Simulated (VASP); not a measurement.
# SbMo (rocksalt type) (Fm-3m) in VASP: single point with PBEsol

Aim: the single point of SbMo (rocksalt type) with PBEsol.

All numbers are computed with VASP 6.6.1; they aren't measurements. Logs are shortened: lines on timing, memory, paths and dates and some standing lists are left out, and cuts for length are marked.

**1. The cell of the first run**

Symmetry: Fm-3m, No. 225, cubic system. Conventional cell: a = 5.446 Å, b = 5.446 Å, c = 5.446 Å, α = 90.00°, β = 90.00°, γ = 90.00°. Mo (site symmetry m-3m) has 6 Sb at 2.72 Å within 3.6 Å. Sb (site symmetry m-3m) has 6 Mo at 2.72 Å within 3.6 Å.

**2. Single point, PBEsol (20.19 Å³/atom)**

INCAR reads:

```
ALGO = Normal
EDIFF = 1E-6
ENCUT = 500
GGA = PS
GGA_COMPAT = F
ISIF = 2
ISMEAR = -1
LASPH = T
LCHARG = T
LELF = T
LREAL = F
LVHAR = T
LWAVE = F
NBANDS = 16
NELM = 120
PREC = Accurate
SIGMA = 0.03
```

KPOINTS reads:

```
k-points
0
Gamma
  10 10 10
```

POSCAR reads:

```
SbMo
1.0
    0.0000000000      2.7229356294      2.7229356294
    2.7229356294      0.0000000000      2.7229356294
    2.7229356294      2.7229356294      0.0000000000
Mo Sb
1 1
Direct
    0.0000000000      0.0000000000      0.0000000000
    0.5000000000      0.5000000000      0.5000000000
```

Potentials or basis: VASP PAW PBE potentials, release 64 (Mo_sv, Sb).

Command:

```sh
$ cat potpaw_PBE.64/Mo_sv/POTCAR potpaw_PBE.64/Sb/POTCAR > POTCAR
$ mpirun -np 1 vasp_std > vasp.out
```

OUTCAR:

```text
EDIFF = 1E-6
   ENCUT = 500
   GGA = PS
   ISIF = 2
   ISMEAR = -1
   LASPH = T
   LREAL = F
   NELM = 120
   PREC = Accurate

 ion  position               nearest neighbor table
   1  0.000  0.000  0.000-   2 2.72   2 2.72   2 2.72   2 2.72   2 2.72   2 2.72
   2  0.500  0.500  0.500-   1 2.72   1 2.72   1 2.72   1 2.72   1 2.72   1 2.72

  LATTYP: Found a face centered cubic cell.
 ALAT       =     5.4458712588

  Lattice vectors:

 A1 = (   0.0000000000,   2.7229356294,   2.7229356294)
 A2 = (   2.7229356294,   0.0000000000,   2.7229356294)
 A3 = (   2.7229356294,   2.7229356294,   0.0000000000)

Analysis of symmetry for initial positions (statically):
=====================================================================
 Subroutine PRICEL returns:
 Original cell was already a primitive cell.

 Routine SETGRP: Setting up the symmetry group for a
 face centered cubic supercell.

 Subroutine GETGRP returns: Found 48 space group operations
 (whereof 48 operations were pure point group operations)
 out of a pool of 48 trial point group operations.

The static configuration has the point symmetry O_h .

Analysis of symmetry for dynamics (positions and initial velocities):
=====================================================================
 Subroutine PRICEL returns:
 Original cell was already a primitive cell.

 Routine SETGRP: Setting up the symmetry group for a
 face centered cubic supercell.

 Subroutine GETGRP returns: Found 48 space group operations
 (whereof 48 operations were pure point group operations)
 out of a pool of 48 trial point group operations.

The dynamic configuration has the point symmetry O_h .

 Subroutine INISYM returns: Found 48 space group operations
 (whereof 48 operations are pure point group operations),
 and found     1 'primitive' translations

----------------------------------------------------------------------------------------

                                     Primitive cell

  volume of cell :      40.3778

  direct lattice vectors                    reciprocal lattice vectors
     0.000000000  2.722935629  2.722935629    -0.183625347  0.183625347  0.183625347
     2.722935629  0.000000000  2.722935629     0.183625347 -0.183625347  0.183625347
     2.722935629  2.722935629  0.000000000     0.183625347  0.183625347 -0.183625347

[... 73 lines left out ...]
 SYSTEM =  unknown system
   PREC   = accura    normal or accurate (medium, high low for compatibility)
   ISTART =      0    job   : 0-new  1-cont  2-samecut
   ICHARG =      2    charge: 1-file 2-atom 10-const
   ISPIN  =      1    spin polarized calculation?
   LNONCOLLINEAR =      F non collinear calculations
   LSORBIT =      F    spin-orbit coupling
   LASPH  =      T    aspherical Exc in radial PAW
   ENCUT  =  500.0 eV  36.75 Ry    6.06 a.u.   7.02  7.02  7.02*2*pi/ulx,y,z
   NELM   =    120;   NELMIN=  2; NELMDL= -5     # of ELM steps
   EDIFF  = 0.1E-05   stopping-criterion for ELM
   LREAL  =      F    real-space projection
   EDIFFG = 0.1E-04   stopping-criterion for IOM
   NSW    =      0    number of steps for IOM
   IBRION =     -1    ionic relax: 0-MD 1-quasi-New 2-CG
   NFREE  =      0    steps in history (QN), initial steepest desc. (CG)
   ISIF   =      2    stress and relaxation
   ISYM   =      2    0-nonsym 1-usesym 2-fastsym
   POTIM  = 0.5000    time-step for ionic-motion
   TEBEG  =    0.0;   TEEND  =   0.0 temperature during run
   PSTRESS=    0.0 pullay stress
   NELECT =      19.0000    total number of electrons
   NUPDOWN=      -1.0000    fix difference up-down
   EMIN   =  10.00;   EMAX   =-10.00  energy-range for DOS
   EFERMI =   0.00;   METHOD = LEGACY
   ISMEAR =    -1;   SIGMA  =   0.03  broadening in eV -4-tet -1-fermi 0-gaus
   EFERMI_NEDOS =   21; number of points for ismear=-14 and -15
   IALGO  =     38    algorithm
   IMIX   =      4    mixing-type and parameters
     AMIX     =   0.40;   BMIX     =  1.00
     AMIX_MAG =   1.60;   BMIX_MAG =  1.00
  volume/ion in A,a.u.               =      20.19       136.24
  Fermi-wavevector in a.u.,A,eV,Ry     =   1.273343  2.406269 22.060511  1.621402
  Thomas-Fermi vector in A             =   2.406171
   LORBIT       =      0    0 simple, 1 ext, 2 COOP (PROOUT), +10 PAW based schemes
   GGA     = PS    functional components
   LHFCALC =     F    Hartree Fock is set to
   AEXX    =    0.0000 exact exchange contribution
   IVDW    =     0    specifies the selected vdW correction
   LEPSILON=     F    determine dielectric tensor
   LRPA    =     F    only Hartree local field effects (RPA)
 non-spin polarized calculation
  energy-cutoff  :      500.00
  volume of cell :       40.38
 maximum number of plane-waves:      1034
   NGX = 13   NGY = 13   NGZ = 13

 number of electron      19.0000004 magnetization

 Free energy of the ion-electron system (eV)
  ---------------------------------------------------
  ext. energy  EPLUGINS =         0.00000000
  ---------------------------------------------------
  free energy    TOTEN  =       -14.76291282 eV

  energy without entropy =      -14.75371959  energy(sigma->0) =      -14.75831621

 E-fermi :  10.5440     XC(G=0): -11.7419

 val. band max:       10.5360876106   @ k =   0.5000   0.1000   0.0000
 cond. band min:      10.5457555342   @ k =  -0.3000   0.5000   0.2000
 fundamental gap:      0.0096679236
 Fermi energy:        10.5440187593

 k-point     1 :       0.0000    0.0000    0.0000
  band No.  band energies     occupation
      1     -50.2535      2.00000
      2     -24.4154      2.00000
      3     -24.4154      2.00000
      4     -24.4154      2.00000
      5      -1.6687      2.00000
      6       9.0611      2.00000
[... 433 lines left out ...]
      3     -24.4356      2.00000
      4     -24.4339      2.00000
      5       0.1726      2.00000
      6       5.6614      2.00000
[... 8 lines left out ...]
     15      19.1155      0.00000
     16      21.3311      0.00000

 [... further k-points ...]
[... 5 lines left out ...]
  --------------------------------------------------------------------------------------
  -------------------------------------------------------------------------------------
  Total        0.1115404      0.1115404      0.1115404     -0.0000000      0.0000000     -0.0000000
  in kB        4.4258893      4.4258893      4.4258893     -0.0000000      0.0000000     -0.0000000
  external PRESSURE =       4.4258893 kB  Pullay stress =       0.0000000 kB

 VOLUME and BASIS-vectors are now :
 -----------------------------------------------------------------------------
  energy-cutoff  :      500.00
  volume of cell :       40.38
      direct lattice vectors                 reciprocal lattice vectors
     0.000000000  2.722935629  2.722935629    -0.183625347  0.183625347  0.183625347
     2.722935629  0.000000000  2.722935629     0.183625347 -0.183625347  0.183625347
     2.722935629  2.722935629  0.000000000     0.183625347  0.183625347 -0.183625347

 POSITION                                       TOTAL-FORCE (eV/Angst)
 -----------------------------------------------------------------------------------
      0.00000      0.00000      0.00000        -0.000000      0.000000     -0.000000
      2.72294      2.72294      2.72294         0.000000     -0.000000      0.000000
 -----------------------------------------------------------------------------------
    total drift:                               -0.000000      0.000000      0.000000

  FREE ENERGIE OF THE ION-ELECTRON SYSTEM (eV)
  ---------------------------------------------------
  free  energy   TOTEN  =       -14.7629128230 eV

  energy  without entropy=      -14.7537195894  energy(sigma->0) =      -14.75831621
```

stdout:

```text
POSCAR found type information on POSCAR MoSb
 POSCAR found :  2 types and       2 ions
 scaLAPACK will be used
 -----------------------------------------------------------------------------
|                                                                             |
|                                                                             |
|     You enforced a specific xc type in the INCAR file but a different       |
|     I HOPE YOU KNOW WHAT YOU ARE DOING!                                     |
|                                                                             |
 -----------------------------------------------------------------------------

 LDA part: xc-table for (Slater+PW92), standard interpolation
 POSCAR, INCAR and KPOINTS ok, starting setup
 FFT: planning ... GRIDC
 FFT: planning ... GRID_SOFT
 FFT: planning ... GRID
 WAVECAR not read
 entering main loop
```

Run time: 44 s. Hardware: 1 thread of Intel Xeon (Emerald Rapids), shared host; peak memory 0.17 GiB.

Results:

| Item | Value |
| --- | --- |
| Free energy | -14.7629 eV |
| Pressure | 0.4 GPa |
| Band gap on the k mesh | zero (an odd number of electrons rules out a gap without spin polarisation) |

Caveat: the PAW data sets were made with another functional, which shifts forces and pressure a little; spin-orbit coupling is left out, which moves the levels of the heavy elements; an odd number of electrons without spin polarisation forces a metal; a magnetic or distorted state may lie lower.
